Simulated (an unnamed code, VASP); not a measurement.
## Br in VASP and in the unnamed code

The input INCAR:

```
SYSTEM = Br
PREC     = Accurate       ! precision mode
ENCUT    = 520            ! plane-wave cutoff, eV
EDIFF    = 1E-6           ! SCF threshold, eV
ISMEAR   = 0              ! smearing method
SIGMA    = 0.15           ! smearing width, eV
LREAL    = .FALSE.        ! projectors in reciprocal space
LASPH    = .TRUE.         ! aspherical terms in the spheres
NELM     = 60             ! most SCF steps
ALGO     = Normal         ! electronic algorithm
ISIF     = 2              ! what is computed and relaxed
LWAVE    = .FALSE.        ! write WAVECAR
LCHARG   = .FALSE.        ! write CHGCAR
GGA      = PE             ! functional
IVDW     = 12             ! dispersion correction
NBANDS   = 10             ! bands
```

Contents of KPOINTS:

```
regular mesh
0
G
  24 24 24
  0 0 0
```

Contents of POSCAR:

```
Br
1.0
   -1.4946662902      1.4946662902      3.7563932385
    1.4946662902     -1.4946662902      3.7563932385
    1.4946662902      1.4946662902     -3.7563932385
Br
1
Direct
    0.0000000000      0.0000000000      0.0000000000
```

Input for the unnamed code:

```yaml
crystal:
  lattice:
    - [-1.4946662902, 1.4946662902, 3.7563932385]
    - [1.4946662902, -1.4946662902, 3.7563932385]
    - [1.4946662902, 1.4946662902, -3.7563932385]
  atoms:
    - { symbol: Br, position: [0.0, 0.0, 0.0] }
basis:
  ecutwfc: 420
kpoints:
  mp_grid: { grid: [24, 24, 24] }
hamiltonian:
  xc: pbe
  dispersion: d3bj
scf:
  occupations: { method: gaussian, width: 0.15 }
output:
  forces: true
  stress: true
  eigenvalues: true
```

Change from the starting cell: strain +0.050 along x and y, +0.050 along z, atoms carried along.

Alike in both runs: task single point; functional PBE; dispersion D3(BJ); k mesh 24 × 24 × 24; occupations gaussian, width 0.15 eV; no spin polarisation.

|  | VASP | unnamed code |
| --- | --- | --- |
| version | VASP 6.6.1 | unnamed code |
| potentials or method | VASP PAW PBE potentials, release 64 (Br) | scalar-relativistic, plane waves, PAW |
| plane-wave cutoff (eV) | 520 | 420 |
| valence electrons in the cell | 7 | 7 |

|  | VASP | unnamed code | unnamed code less VASP |
| --- | --- | --- | --- |
| gap on the k mesh at the Fermi level (eV) | none | none | - |
| pressure (GPa) | -3.8 | -3.8 | 0.00 |
| traceless stress, the component that is largest in VASP (GPa) | 3.22 | 3.23 | +0.007 |

A gap of «none» marks a metal or a gap that the smearing closes.
